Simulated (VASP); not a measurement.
# SiC (P2_1) in VASP: single point with PBE

Aim: the single point of SiC with PBE.

Program: VASP 6.6.1. These are calculated values, not measurements. Logs are shortened: lines on timing, memory, paths and dates and some standing lists are left out, and cuts for length are marked.

### 1 The cell of the first run

The structure is monoclinic, space group P2_1 (No. 4). The conventional cell has a = 3.092 Å, b = 5.074 Å, c = 5.356 Å, α = 90.00°, β = 90.00°, γ = 90.00°. Within 2.5 Å of Si (site symmetry 1) lie 4 C at 1.88 to 1.91 Å. Within 2.5 Å of Si (site symmetry 1) lie 4 C at 1.88 to 1.91 Å. Within 2.5 Å of C (site symmetry 1) lie 4 Si at 1.88 to 1.91 Å. Within 2.5 Å of C (site symmetry 1) lie 4 Si at 1.88 to 1.91 Å.

### 2 Single point, PBE (atoms displaced along several vibrational modes)

File INCAR:

```
SYSTEM = SiC
  ALGO = Normal
  EDIFF = 1E-6
  ENCUT = 600
  GGA = PE
  GGA_COMPAT = .False.
  ISIF = 2
  ISMEAR = 0
  LASPH = .True.
  LCHARG = .False.
  LREAL = .False.
  LWAVE = .False.
  NBANDS = 26
  NELM = 120
  PREC = Accurate
  SIGMA = 0.05
```

File KPOINTS:

```
k-points
0
Gamma
  10 6 6
  0 0 0
```

File POSCAR:

```
SiC
1.0
   -3.0920366051      0.0000000000      0.0000000000
    0.0000000000      0.0000000000     -5.0738984830
    0.0000000000     -5.3555644989      0.0000000000
Si C
4 4
Direct
    0.4595986486      0.9954360994      0.1666666667
    0.0334838128      0.9954360994      0.6666666667
   -0.0334838128      0.4954360994      0.3333333333
    0.5404013514      0.4954360994      0.8333333333
    0.4699675678      0.6195639006      0.1666666667
    0.0363442801      0.6195639006      0.6666666667
   -0.0363442801      0.1195639006      0.3333333333
    0.5300324322      0.1195639006      0.8333333333
```

Potentials or basis: VASP PAW PBE potentials, release 64 (Si, C).

On the command line:

```bash
cat potpaw_PBE.64/Si/POTCAR potpaw_PBE.64/C/POTCAR > POTCAR
mpirun -np 1 vasp_std > vasp.out
```

OUTCAR:

```text
SYSTEM = SiC
   EDIFF = 1E-6
   ENCUT = 600
   GGA = PE
   ISIF = 2
   ISMEAR = 0
   LASPH = .True.
   LREAL = .False.
   NELM = 120
   PREC = Accurate

 ion  position               nearest neighbor table
   1  0.460  0.995  0.167-   7 1.88   7 1.90   8 1.91   5 1.91   2 2.98   2 2.98   3 3.09   3 3.09
                             4 3.11   4 3.11   3 3.11   3 3.11
   2  0.033  0.995  0.667-   8 1.88   8 1.90   7 1.91   6 1.91   1 2.98   1 2.98   4 3.09   4 3.09
                             3 3.11   3 3.11   4 3.11   4 3.11
   3  0.967  0.495  0.333-   5 1.88   5 1.90   6 1.91   7 1.91   4 2.98   4 2.98   1 3.09   1 3.09
                             2 3.11   2 3.11   1 3.11   1 3.11
   4  0.540  0.495  0.833-   6 1.88   6 1.90   5 1.91   8 1.91   3 2.98   3 2.98   2 3.09   2 3.09
                             1 3.11   1 3.11   2 3.11   2 3.11
   5  0.470  0.620  0.167-   3 1.88   3 1.90   4 1.91   1 1.91
   6  0.036  0.620  0.667-   4 1.88   4 1.90   3 1.91   2 1.91
   7  0.964  0.120  0.333-   1 1.88   1 1.90   2 1.91   3 1.91
   8  0.530  0.120  0.833-   2 1.88   2 1.90   1 1.91   4 1.91

  LATTYP: Found a simple orthorhombic cell.
 ALAT       =     3.0920366051
 B/A-ratio  =     1.6409567968
 C/A-ratio  =     1.7320508076

  Lattice vectors:

 A1 = (  -3.0920366051,   0.0000000000,   0.0000000000)
 A2 = (   0.0000000000,   0.0000000000,  -5.0738984830)
 A3 = (   0.0000000000,  -5.3555644989,   0.0000000000)

Analysis of symmetry for initial positions (statically):
=====================================================================
 Subroutine PRICEL returns:
 Original cell was already a primitive cell.

 Routine SETGRP: Setting up the symmetry group for a
 simple orthorhombic supercell.

 Subroutine GETGRP returns: Found  2 space group operations
 (whereof  1 operations were pure point group operations)
 out of a pool of  8 trial point group operations.

The static configuration has the point symmetry C_1 .
 The point group associated with its full space group is C_2 .

Analysis of symmetry for dynamics (positions and initial velocities):
=====================================================================
 Subroutine PRICEL returns:
 Original cell was already a primitive cell.

 Routine SETGRP: Setting up the symmetry group for a
 simple orthorhombic supercell.

 Subroutine GETGRP returns: Found  2 space group operations
 (whereof  1 operations were pure point group operations)
 out of a pool of  8 trial point group operations.

The dynamic configuration has the point symmetry C_1 .
 The point group associated with its full space group is C_2 .

 Subroutine INISYM returns: Found  2 space group operations
 (whereof  1 operations are pure point group operations),
 and found     1 'primitive' translations

----------------------------------------------------------------------------------------

                                     Primitive cell

  volume of cell :      84.0217

  direct lattice vectors                    reciprocal lattice vectors
    -3.092036605  0.000000000  0.000000000    -0.323411436  0.000000000  0.000000000
     0.000000000  0.000000000 -5.073898483     0.000000000  0.000000000 -0.197087112
     0.000000000 -5.355564499  0.000000000     0.000000000 -0.186721680  0.000000000

  length of vectors
     3.092036605  5.073898483  5.355564499     0.323411436  0.197087112  0.186721680

  position of ions in fractional coordinates (direct lattice)
     0.459598649  0.995436099  0.166666667
     0.033483813  0.995436099  0.666666667
     0.966516187  0.495436099  0.333333333
     0.540401351  0.495436099  0.833333333
     0.469967568  0.619563901  0.166666667
     0.036344280  0.619563901  0.666666667
     0.963655720  0.119563901  0.333333333
     0.530032432  0.119563901  0.833333333

  ion indices of the primitive-cell ions
   primitive index   ion index
                 1           1
                 2           2
                 3           3
                 4           4
                 5           5
                 6           6
                 7           7
                 8           8

----------------------------------------------------------------------------------------

 KPOINTS: k-points

Automatic generation of k-mesh.
 Grid dimensions read from file:
 generate k-points for:   10    6    6

 Generating k-lattice:

  Cartesian coordinates                     Fractional coordinates (reciprocal lattice)
    -0.032341144  0.000000000  0.000000000     0.100000000  0.000000000  0.000000000
     0.000000000  0.000000000 -0.032847852     0.000000000  0.166666667  0.000000000
     0.000000000 -0.031120280  0.000000000     0.000000000  0.000000000  0.166666667

  Length of vectors
     0.032341144  0.032847852  0.031120280

  Shift w.r.t. Gamma in fractional coordinates (k-lattice)
     0.000000000  0.000000000  0.000000000

 Subroutine IBZKPT returns following result:
 ===========================================

 Found    128 irreducible k-points:

 Following reciprocal coordinates:
            Coordinates               Weight
  0.000000  0.000000  0.000000      1.000000
  0.100000  0.000000  0.000000      2.000000
  0.200000  0.000000  0.000000      2.000000
  0.300000  0.000000  0.000000      2.000000
  0.400000  0.000000  0.000000      2.000000
  0.500000  0.000000  0.000000      1.000000
[... 16 lines left out ...]
  0.400000  0.500000  0.000000      2.000000
  0.500000  0.500000  0.000000      1.000000
 [... further k-points ...]
   k-points           NKPTS =    128   k-points in BZ     NKDIM =    128   number of bands    NBANDS=     26
   number of dos      NEDOS =    301   number of ions     NIONS =      8
   total plane-waves  NPLWV =  56448
   dimension x,y,z NGX =    28 NGY =   42 NGZ =   48
   dimension x,y,z NGXF=    56 NGYF=   84 NGZF=   96
   ions per type =               4   4
   NGX,Y,Z   is equivalent  to a cutoff of  15.05, 13.76, 14.90 a.u.
   NGXF,Y,Z  is equivalent  to a cutoff of  30.11, 27.52, 29.80 a.u.
 SYSTEM =  SiC
   PREC   = accura    normal or accurate (medium, high low for compatibility)
   ISTART =      0    job   : 0-new  1-cont  2-samecut
   ICHARG =      2    charge: 1-file 2-atom 10-const
   ISPIN  =      1    spin polarized calculation?
   LNONCOLLINEAR =      F non collinear calculations
   LSORBIT =      F    spin-orbit coupling
   LASPH  =      T    aspherical Exc in radial PAW
   ENCUT  =  600.0 eV  44.10 Ry    6.64 a.u.   6.18 10.13 10.70*2*pi/ulx,y,z
   NELM   =    120;   NELMIN=  2; NELMDL= -5     # of ELM steps
   EDIFF  = 0.1E-05   stopping-criterion for ELM
   LREAL  =      F    real-space projection
   EDIFFG = 0.1E-04   stopping-criterion for IOM
   NSW    =      0    number of steps for IOM
   IBRION =     -1    ionic relax: 0-MD 1-quasi-New 2-CG
   NFREE  =      0    steps in history (QN), initial steepest desc. (CG)
   ISIF   =      2    stress and relaxation
   ISYM   =      2    0-nonsym 1-usesym 2-fastsym
   POTIM  = 0.5000    time-step for ionic-motion
   TEBEG  =    0.0;   TEEND  =   0.0 temperature during run
   PSTRESS=    0.0 pullay stress
   NELECT =      32.0000    total number of electrons
   NUPDOWN=      -1.0000    fix difference up-down
   EMIN   =  10.00;   EMAX   =-10.00  energy-range for DOS
   EFERMI =   0.00;   METHOD = LEGACY
   ISMEAR =     0;   SIGMA  =   0.05  broadening in eV -4-tet -1-fermi 0-gaus
   EFERMI_NEDOS =   21; number of points for ismear=-14 and -15
   IALGO  =     38    algorithm
   IMIX   =      4    mixing-type and parameters
     AMIX     =   0.40;   BMIX     =  1.00
     AMIX_MAG =   1.60;   BMIX_MAG =  1.00
  volume/ion in A,a.u.               =      10.50        70.88
  Fermi-wavevector in a.u.,A,eV,Ry     =   1.186664  2.242469 19.159321  1.408170
  Thomas-Fermi vector in A             =   2.322831
   LORBIT       =      0    0 simple, 1 ext, 2 COOP (PROOUT), +10 PAW based schemes
   GGA     = PE    functional components
   LHFCALC =     F    Hartree Fock is set to
   AEXX    =    0.0000 exact exchange contribution
   IVDW    =     0    specifies the selected vdW correction
   LEPSILON=     F    determine dielectric tensor
   LRPA    =     F    only Hartree local field effects (RPA)
 non-spin polarized calculation
 Gauss-broadening in eV      SIGMA  =   0.05
  energy-cutoff  :      600.00
  volume of cell :       84.02
 maximum number of plane-waves:      2840
 NGX is ok and might be reduce to    28

 number of electron      32.0000000 magnetization

 Free energy of the ion-electron system (eV)
  ---------------------------------------------------
  ext. energy  EPLUGINS =         0.00000000
  ---------------------------------------------------
  free energy    TOTEN  =       -59.98295864 eV

  energy without entropy =      -59.98295864  energy(sigma->0) =      -59.98295864

 E-fermi :   8.4262     XC(G=0): -11.2917

 val. band max:        8.1662789048   @ k =   0.0000   0.0000   0.0000
 cond. band min:      10.4260160799   @ k =   0.3000   0.0000   0.0000
 fundamental gap:      2.2597371751
 Fermi energy:         8.4261783305

 k-point     1 :       0.0000    0.0000    0.0000
  band No.  band energies     occupation
      1      -7.3570      2.00000
      2      -4.0916      2.00000
      3      -3.8448      2.00000
      4      -2.6088      2.00000
      5      -0.5271      2.00000
      6       0.3611      2.00000
[... 18 lines left out ...]
     25      15.6437      0.00000
     26      16.7146      0.00000

 k-point     2 :       0.1000    0.0000    0.0000
  band No.  band energies     occupation
      1      -7.2282      2.00000
      2      -3.9772      2.00000
      3      -3.7349      2.00000
      4      -2.5726      2.00000
      5      -0.4104      2.00000
      6       0.4865      2.00000
[... 18 lines left out ...]
     25      15.9241      0.00000
[... 608 lines left out ...]
     25      16.6530      0.00000
     26      16.6530      0.00000

 k-point    24 :       0.5000    0.5000    0.0000
  band No.  band energies     occupation
      1      -3.5381      2.00000
      2      -3.5381      2.00000
      3      -3.3063      2.00000
      4      -3.3063      2.00000
      5       0.7699      2.00000
      6       0.7699      2.00000
[... 18 lines left out ...]
     25      16.8825      0.00000
     26      16.8827      0.00000

 [... further k-points ...]

------------------------ aborting loop because EDIFF is reached ----------------------------------------

  FORCE on cell =-STRESS in cart. coord.  units (eV):
  Direction    XX          YY          ZZ          XY          YZ          ZX
  --------------------------------------------------------------------------------------
  -------------------------------------------------------------------------------------
  Total       -0.6184300     -0.0913802     -0.1906311      0.0357956      0.0000000      0.0000000
  in kB      -11.7925979     -1.7424929     -3.6350696      0.6825721      0.0000000      0.0000000
  external PRESSURE =      -5.7233868 kB  Pullay stress =       0.0000000 kB

 VOLUME and BASIS-vectors are now :
 -----------------------------------------------------------------------------
  energy-cutoff  :      600.00
  volume of cell :       84.02
      direct lattice vectors                 reciprocal lattice vectors
    -3.092036605  0.000000000  0.000000000    -0.323411436  0.000000000  0.000000000
     0.000000000  0.000000000 -5.073898483     0.000000000  0.000000000 -0.197087112
     0.000000000 -5.355564499  0.000000000     0.000000000 -0.186721680  0.000000000

 POSITION                                       TOTAL-FORCE (eV/Angst)
 -----------------------------------------------------------------------------------
     -1.42110     -0.89259     -5.05074        -0.847961      0.082109     -0.010242
     -0.10353     -3.57038     -5.05074         0.701225      0.077682     -0.007977
     -2.98850     -1.78519     -2.51379        -0.701225     -0.077682     -0.007977
     -1.67094     -4.46297     -2.51379         0.847961     -0.082109     -0.010242
     -1.45316     -0.89259     -3.14360        -0.282747      0.093016      0.009649
     -0.11238     -3.57038     -3.14360         0.339487      0.097931      0.008569
     -2.97966     -1.78519     -0.60666        -0.339487     -0.097931      0.008569
     -1.63888     -4.46297     -0.60666         0.282747     -0.093016      0.009649
 -----------------------------------------------------------------------------------
    total drift:                                0.000000     -0.000000      0.001088

  FREE ENERGIE OF THE ION-ELECTRON SYSTEM (eV)
  ---------------------------------------------------
  free  energy   TOTEN  =       -59.9829586374 eV

  energy  without entropy=      -59.9829586374  energy(sigma->0) =      -59.98295864
```

It took 8.6 min on 1 thread of Oxide Virtual Turin-like, shared host; peak memory 0.36 GiB.

Results:

| Item | Value |
| --- | --- |
| Free energy | -59.9830 eV |
| Pressure | -0.6 GPa |
| Largest force | 0.852 eV/Å |
| Band gap on the k mesh | 2.26 eV (least direct gap 2.78 eV) |

Forces in eV/Å, atoms in the order of the input:
```
Si  -0.848  0.082 -0.010
Si   0.701  0.078 -0.008
Si  -0.701 -0.078 -0.008
Si   0.848 -0.082 -0.010
C   -0.283  0.093  0.010
C    0.339  0.098  0.009
C   -0.339 -0.098  0.009
C    0.283 -0.093  0.010
```

Caveat: the cell differs from its parent crystal (atoms displaced along several vibrational modes). A k mesh can miss the band edges.
